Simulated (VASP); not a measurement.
# Sc (Fd-3m) in VASP: further runs, part 2 of 2

VASP 6.6.1. The steps go on from the part before.

**3. Electric field gradients, PBE**

Input file INCAR:

```
SYSTEM = Sc
PREC = Accurate ; ENCUT = 520
EDIFF = 1E-8 ; ISMEAR = -1
SIGMA = 0.03 ; LREAL = .False.
LASPH = .True. ; NELM = 60
ALGO = Normal ; ISIF = 2
LWAVE = .False. ; LCHARG = .False.
GGA = PE ; LEFG = .True.
NBANDS = 18
```

Input file KPOINTS:

```
Automatic mesh
0
Gamma
  10 10 10
  0 0 0
```

Input file POSCAR:

```
Sc
1.0
    0.0000000000      3.2297234870      3.2297234870
    3.2297234870      0.0000000000      3.2297234870
    3.2297234870      3.2297234870      0.0000000000
Sc
2
Direct
    0.0000000000      0.0000000000      0.0000000000
    0.2500000000      0.2500000000      0.2500000000
```

Potentials or basis: VASP PAW PBE potentials, release 64 (Sc_sv).

Command:

```
$ cat potpaw_PBE.64/Sc_sv/POTCAR > POTCAR
$ mpirun -np 1 vasp_std > vasp.out
```

OUTCAR:

```text
SYSTEM = Sc
   PREC = Accurate
   ENCUT = 520
   EDIFF = 1E-8
   ISMEAR = -1
   LREAL = .False.
   LASPH = .True.
   NELM = 60
   ISIF = 2
   GGA = PE

 ion  position               nearest neighbor table
   1  0.000  0.000  0.000-   2 2.80   2 2.80   2 2.80   2 2.80
   2  0.250  0.250  0.250-   1 2.80   1 2.80   1 2.80   1 2.80

  LATTYP: Found a face centered cubic cell.
 ALAT       =     6.4594469740

  Lattice vectors:

 A1 = (   0.0000000000,   3.2297234870,   3.2297234870)
 A2 = (   3.2297234870,   0.0000000000,   3.2297234870)
 A3 = (   3.2297234870,   3.2297234870,   0.0000000000)

Analysis of symmetry for initial positions (statically):
=====================================================================
 Subroutine PRICEL returns:
 Original cell was already a primitive cell.

 Routine SETGRP: Setting up the symmetry group for a
 face centered cubic supercell.

 Subroutine GETGRP returns: Found 48 space group operations
 (whereof 24 operations were pure point group operations)
 out of a pool of 48 trial point group operations.

The static configuration has the point symmetry T_d .
 The point group associated with its full space group is O_h .

Analysis of symmetry for dynamics (positions and initial velocities):
=====================================================================
 Subroutine PRICEL returns:
 Original cell was already a primitive cell.

 Routine SETGRP: Setting up the symmetry group for a
 face centered cubic supercell.

 Subroutine GETGRP returns: Found 48 space group operations
 (whereof 24 operations were pure point group operations)
 out of a pool of 48 trial point group operations.

[... 158 lines left out ...]
      1     -48.0776      2.00000
      2     -47.8467      2.00000
      3     -26.8516      2.00000
      4     -26.8516      2.00000
      5     -26.8516      2.00000
      6     -26.4385      2.00000
[... 481 lines left out ...]
      5     -26.7452      2.00000
      6     -26.5543      2.00000
[... 10 lines left out ...]
     17       4.0411      0.00000
     18       4.4519      0.00000

 [... further k-points ...]

------------------------ aborting loop because EDIFF is reached ----------------------------------------

  FORCE on cell =-STRESS in cart. coord.  units (eV):
  Direction    XX          YY          ZZ          XY          YZ          ZX
  --------------------------------------------------------------------------------------
  -------------------------------------------------------------------------------------
  Total        0.0059460      0.0059460      0.0059460      0.0000000      0.0000000     -0.0000000
  in kB        0.1413874      0.1413874      0.1413874      0.0000000      0.0000000     -0.0000000
  external PRESSURE =       0.1413874 kB  Pullay stress =       0.0000000 kB

 VOLUME and BASIS-vectors are now :
 -----------------------------------------------------------------------------
  energy-cutoff  :      520.00
  volume of cell :       67.38
      direct lattice vectors                 reciprocal lattice vectors
     0.000000000  3.229723487  3.229723487    -0.154812015  0.154812015  0.154812015
     3.229723487  0.000000000  3.229723487     0.154812015 -0.154812015  0.154812015
     3.229723487  3.229723487  0.000000000     0.154812015  0.154812015 -0.154812015

 POSITION                                       TOTAL-FORCE (eV/Angst)
 -----------------------------------------------------------------------------------
      0.00000      0.00000      0.00000        -0.000000     -0.000000     -0.000000
      1.61486      1.61486      1.61486         0.000000      0.000000      0.000000
 -----------------------------------------------------------------------------------
    total drift:                                0.000000      0.000000      0.000000

  FREE ENERGIE OF THE ION-ELECTRON SYSTEM (eV)
  ---------------------------------------------------
  free  energy   TOTEN  =        -8.5273286344 eV

  energy  without entropy=       -8.5128540352  energy(sigma->0) =       -8.52009133

 Electric field gradients (V/A^2)
---------------------------------------------------------------------
 ion       V_xx      V_yy      V_zz      V_xy      V_xz      V_yz
---------------------------------------------------------------------
   1       0.000    -0.000     0.000     0.000     0.000     0.000
   2       0.000    -0.000     0.000     0.000     0.000     0.000
---------------------------------------------------------------------

 Electric field gradients after diagonalization (V/A^2)
 (convention: |V_zz| > |V_xx| > |V_yy|)
----------------------------------------------------------------------
 ion       V_xx      V_yy      V_zz     asymmetry (V_yy - V_xx)/ V_zz
----------------------------------------------------------------------
   1      -0.000    -0.000     0.000       0.000
   2      -0.000    -0.000     0.000       0.000
----------------------------------------------------------------------

           NMR quadrupolar parameters

 Cq : quadrupolar parameter    Cq=e*Q*V_zz/h
 eta: asymmetry parameters     (V_yy - V_xx)/ V_zz
 Q  : nuclear electric quadrupole moment in mb (millibarn)
----------------------------------------------------------------------
 ion       Cq(MHz)       eta       Q (mb)
----------------------------------------------------------------------
   1       0.000       0.000       1.000
   2       0.000       0.000       1.000
----------------------------------------------------------------------
```

OSZICAR:

```text
N       E                     dE             d eps       ncg     rms          rms(c)
DAV:   1     0.310915004070E+03    0.31092E+03   -0.10114E+04  1700   0.120E+03
DAV:   2     0.640024295167E+01   -0.30451E+03   -0.29939E+03  1980   0.529E+02
DAV:   3    -0.916371274664E+01   -0.15564E+02   -0.15007E+02  2672   0.132E+02
DAV:   4    -0.963969403168E+01   -0.47598E+00   -0.47090E+00  2488   0.223E+01
DAV:   5    -0.965291484698E+01   -0.13221E-01   -0.13202E-01  2868   0.353E+00    0.601E+00
DAV:   6    -0.856847769405E+01    0.10844E+01   -0.42172E+00  2412   0.174E+01    0.113E+00
DAV:   7    -0.853343267462E+01    0.35045E-01   -0.18507E-01  2562   0.330E+00    0.547E-01
DAV:   8    -0.852772165469E+01    0.57110E-02   -0.21397E-02  2180   0.182E+00    0.202E-01
DAV:   9    -0.852740220449E+01    0.31945E-03   -0.66784E-03  2368   0.772E-01    0.583E-02
DAV:  10    -0.852732579773E+01    0.76407E-04   -0.88219E-04  2630   0.267E-01    0.689E-03
DAV:  11    -0.852732980764E+01   -0.40099E-05   -0.11648E-05  2596   0.406E-02    0.669E-03
DAV:  12    -0.852732885392E+01    0.95373E-06   -0.73423E-06  2398   0.265E-02    0.522E-04
DAV:  13    -0.852732863793E+01    0.21599E-06   -0.68141E-08  2348   0.316E-03    0.161E-04
DAV:  14    -0.852732863436E+01    0.35648E-08   -0.19904E-09  1346   0.522E-04
   1 F= -.85273286E+01 E0= -.85200913E+01  d E =-.144746E-01
```

stdout:

```text
POSCAR found type information on POSCAR Sc
 POSCAR found :  1 types and       2 ions
 scaLAPACK will be used
 LDA part: xc-table for (Slater+PW92), standard interpolation
 POSCAR, INCAR and KPOINTS ok, starting setup
 FFT: planning ... GRIDC
 FFT: planning ... GRID_SOFT
 FFT: planning ... GRID
 WAVECAR not read
 entering main loop
ion   1

ion   2
```

Wall time 86 s (1 thread of Intel Xeon 8259CL, shared host); peak memory 0.22 GiB.

Results:

* Free energy: -8.5273 eV
* Pressure: 0.0 GPa
* Band gap on the k mesh: zero (bands 11 and 12 overlap by 0.55 eV)
* Largest electric field gradient by atom: zero within the noise of the run

**4. Electric field gradients, PBE (34.70 Å³/atom)**

This run uses another cell than the first one, of 34.70 Å³/atom.

Input file INCAR:

```
SYSTEM = Sc
PREC = Accurate
ENCUT = 520
EDIFF = 1E-8
ISMEAR = -1
SIGMA = 0.03
LREAL = .False.
LASPH = .True.
NELM = 80
ALGO = Normal
ISIF = 2
LWAVE = .False.
LCHARG = .False.
GGA = PE
LEFG = .True.
NBANDS = 18
```

KPOINTS is that of step 3.

Input file POSCAR:

```
Sc
1.0
    0.0000000000      3.2617030271      3.2617030271
    3.2617030271      0.0000000000      3.2617030271
    3.2617030271      3.2617030271      0.0000000000
Sc
2
Direct
    0.0000000000      0.0000000000      0.0000000000
    0.2500000000      0.2500000000      0.2500000000
```

Potentials or basis: VASP PAW PBE potentials, release 64 (Sc_sv).

Command:

```
$ cat potpaw_PBE.64/Sc_sv/POTCAR > POTCAR
$ mpirun -np 1 vasp_std > vasp.out
```

OUTCAR:

```text
SYSTEM = Sc
   PREC = Accurate
   ENCUT = 520
   EDIFF = 1E-8
   ISMEAR = -1
   LREAL = .False.
   LASPH = .True.
   NELM = 80
   ISIF = 2
   GGA = PE

 ion  position               nearest neighbor table
   1  0.000  0.000  0.000-   2 2.82   2 2.82   2 2.82   2 2.82
   2  0.250  0.250  0.250-   1 2.82   1 2.82   1 2.82   1 2.82

  LATTYP: Found a face centered cubic cell.
 ALAT       =     6.5234060542

  Lattice vectors:

 A1 = (   0.0000000000,   3.2617030271,   3.2617030271)
 A2 = (   3.2617030271,   0.0000000000,   3.2617030271)
[... 718 lines left out ...]
  ---------------------------------------------------
  free  energy   TOTEN  =        -8.5267145376 eV

  energy  without entropy=       -8.5109080945  energy(sigma->0) =       -8.51881132

 Electric field gradients (V/A^2)
---------------------------------------------------------------------
 ion       V_xx      V_yy      V_zz      V_xy      V_xz      V_yz
---------------------------------------------------------------------
   1      -0.000     0.000    -0.000     0.001     0.001     0.001
   2      -0.000     0.000    -0.000     0.001     0.001     0.001
---------------------------------------------------------------------

 Electric field gradients after diagonalization (V/A^2)
 (convention: |V_zz| > |V_xx| > |V_yy|)
----------------------------------------------------------------------
 ion       V_xx      V_yy      V_zz     asymmetry (V_yy - V_xx)/ V_zz
----------------------------------------------------------------------
   1      -0.001    -0.001     0.001       0.000
   2      -0.001    -0.001     0.001       0.000
----------------------------------------------------------------------

           NMR quadrupolar parameters

 Cq : quadrupolar parameter    Cq=e*Q*V_zz/h
 eta: asymmetry parameters     (V_yy - V_xx)/ V_zz
 Q  : nuclear electric quadrupole moment in mb (millibarn)
----------------------------------------------------------------------
 ion       Cq(MHz)       eta       Q (mb)
----------------------------------------------------------------------
   1       0.000       0.000       1.000
   2       0.000       0.000       1.000
----------------------------------------------------------------------
```

Wall time 85 s (1 thread of Intel Xeon 8259CL, shared host); peak memory 0.22 GiB.

What came out:

| Property | Result |
| --- | --- |
| Free energy | -8.5267 eV |
| Pressure | -0.2 GPa |
| Band gap on the k mesh | zero (bands 11 and 12 overlap by 0.62 eV) |
| Largest electric field gradient by atom | zero within the noise of the run |

**5. Electric field gradients, PBE (35.71 Å³/atom)**

This run uses another cell than the first one, of 35.71 Å³/atom.

Input file INCAR:

```
SYSTEM = Sc
PREC = Accurate ; ENCUT = 520
EDIFF = 1E-8 ; ISMEAR = -1
SIGMA = 0.03 ; LREAL = .FALSE.
LASPH = .TRUE. ; NELM = 60
ALGO = Normal ; ISIF = 2
LWAVE = .FALSE. ; LCHARG = .FALSE.
GGA = PE ; LEFG = .TRUE.
NBANDS = 18
```

Input file KPOINTS:

```
Automatic mesh
0
G
  10 10 10
  0 0 0
```

Input file POSCAR:

```
Sc
1.0
    0.0000000000      3.2930674802      3.2930674802
    3.2930674802      0.0000000000      3.2930674802
    3.2930674802      3.2930674802      0.0000000000
Sc
2
Direct
    0.0000000000      0.0000000000      0.0000000000
    0.2500000000      0.2500000000      0.2500000000
```

Potentials or basis: VASP PAW PBE potentials, release 64 (Sc_sv).

Command:

```
$ cat potpaw_PBE.64/Sc_sv/POTCAR > POTCAR
$ mpirun -np 1 vasp_std > vasp.out
```

OUTCAR:

```text
SYSTEM = Sc
   PREC = Accurate
   ENCUT = 520
   EDIFF = 1E-8
   ISMEAR = -1
   LREAL = .FALSE.
   LASPH = .TRUE.
   NELM = 60
   ISIF = 2
   GGA = PE

 ion  position               nearest neighbor table
   1  0.000  0.000  0.000-   2 2.85   2 2.85   2 2.85   2 2.85
   2  0.250  0.250  0.250-   1 2.85   1 2.85   1 2.85   1 2.85

  LATTYP: Found a face centered cubic cell.
 ALAT       =     6.5861349604

  Lattice vectors:

 A1 = (   0.0000000000,   3.2930674802,   3.2930674802)
 A2 = (   3.2930674802,   0.0000000000,   3.2930674802)
 A3 = (   3.2930674802,   3.2930674802,   0.0000000000)

Analysis of symmetry for initial positions (statically):
=====================================================================
 Subroutine PRICEL returns:
 Original cell was already a primitive cell.

 Routine SETGRP: Setting up the symmetry group for a
 face centered cubic supercell.

 Subroutine GETGRP returns: Found 48 space group operations
[... 692 lines left out ...]
  volume of cell :       71.42
      direct lattice vectors                 reciprocal lattice vectors
     0.000000000  3.293067480  3.293067480    -0.151834119  0.151834119  0.151834119
     3.293067480  0.000000000  3.293067480     0.151834119 -0.151834119  0.151834119
     3.293067480  3.293067480  0.000000000     0.151834119  0.151834119 -0.151834119

 POSITION                                       TOTAL-FORCE (eV/Angst)
 -----------------------------------------------------------------------------------
      0.00000      0.00000      0.00000        -0.000000     -0.000000      0.000000
      1.64653      1.64653      1.64653         0.000000      0.000000     -0.000000
 -----------------------------------------------------------------------------------
    total drift:                                0.000000      0.000000      0.000000

  FREE ENERGIE OF THE ION-ELECTRON SYSTEM (eV)
  ---------------------------------------------------
  free  energy   TOTEN  =        -8.5243920231 eV

  energy  without entropy=       -8.5087364206  energy(sigma->0) =       -8.51656422

 Electric field gradients (V/A^2)
---------------------------------------------------------------------
 ion       V_xx      V_yy      V_zz      V_xy      V_xz      V_yz
---------------------------------------------------------------------
   1       0.000    -0.000     0.000     0.001     0.001     0.001
   2       0.000    -0.000     0.000     0.001     0.001     0.001
---------------------------------------------------------------------

 Electric field gradients after diagonalization (V/A^2)
 (convention: |V_zz| > |V_xx| > |V_yy|)
----------------------------------------------------------------------
 ion       V_xx      V_yy      V_zz     asymmetry (V_yy - V_xx)/ V_zz
----------------------------------------------------------------------
   1      -0.001    -0.001     0.002       0.000
   2      -0.001    -0.001     0.002       0.000
----------------------------------------------------------------------

           NMR quadrupolar parameters

 Cq : quadrupolar parameter    Cq=e*Q*V_zz/h
 eta: asymmetry parameters     (V_yy - V_xx)/ V_zz
 Q  : nuclear electric quadrupole moment in mb (millibarn)
----------------------------------------------------------------------
 ion       Cq(MHz)       eta       Q (mb)
----------------------------------------------------------------------
   1       0.000       0.000       1.000
   2       0.000       0.000       1.000
----------------------------------------------------------------------
```

OSZICAR:

```text
N       E                     dE             d eps       ncg     rms          rms(c)
DAV:   1     0.302755385347E+03    0.30276E+03   -0.10058E+04  1724   0.118E+03
DAV:   2     0.671274673379E+01   -0.29604E+03   -0.29030E+03  1996   0.515E+02
DAV:   3    -0.929022410209E+01   -0.16003E+02   -0.15397E+02  2706   0.136E+02
DAV:   4    -0.972697342736E+01   -0.43675E+00   -0.43430E+00  2542   0.230E+01
DAV:   5    -0.973573503173E+01   -0.87616E-02   -0.87500E-02  2808   0.316E+00    0.589E+00
DAV:   6    -0.856436928448E+01    0.11714E+01   -0.46404E+00  2430   0.179E+01    0.105E+00
DAV:   7    -0.853034230693E+01    0.34027E-01   -0.18894E-01  2586   0.338E+00    0.551E-01
DAV:   8    -0.852496530064E+01    0.53770E-02   -0.24873E-02  2290   0.195E+00    0.215E-01
DAV:   9    -0.852443972902E+01    0.52557E-03   -0.83463E-03  2408   0.842E-01    0.600E-02
DAV:  10    -0.852438864855E+01    0.51080E-04   -0.89363E-04  2786   0.262E-01    0.824E-03
DAV:  11    -0.852439326137E+01   -0.46128E-05   -0.10513E-05  2420   0.363E-02    0.697E-03
DAV:  12    -0.852439230233E+01    0.95904E-06   -0.10050E-05  2448   0.301E-02    0.800E-04
DAV:  13    -0.852439201871E+01    0.28362E-06   -0.18424E-07  2666   0.427E-03    0.196E-04
DAV:  14    -0.852439202308E+01   -0.43733E-08   -0.34360E-09  1484   0.661E-04
   1 F= -.85243920E+01 E0= -.85165642E+01  d E =-.156556E-01
```

Wall time 80 s (1 thread of Intel Xeon 8259CL, shared host); peak memory 0.22 GiB.

Results:

* Free energy: -8.5244 eV
* Pressure: -0.3 GPa
* Band gap on the k mesh: zero (bands 11 and 12 overlap by 0.67 eV)
* Largest electric field gradient by atom: zero within the noise of the run

**6. The runs side by side**

```csv
cell,gap on the mesh (eV),pressure (GPa)
"a = 4.568 Å, angles 60.0°, 2 atoms",none,0.0
"a = 4.613 Å, angles 60.0°, 2 atoms",none,-0.2
"a = 4.657 Å, angles 60.0°, 2 atoms",none,-0.3
```

Alike in all rows: task electric field gradients; level PBE; potentials or basis VASP PAW PBE potentials, release 64 (Sc_sv); no spin polarisation; k mesh 10 × 10 × 10; cutoff (eV) 520; smearing fermi-dirac 0.03 eV.

Absolute energies hang on the potentials; compare differences alone.
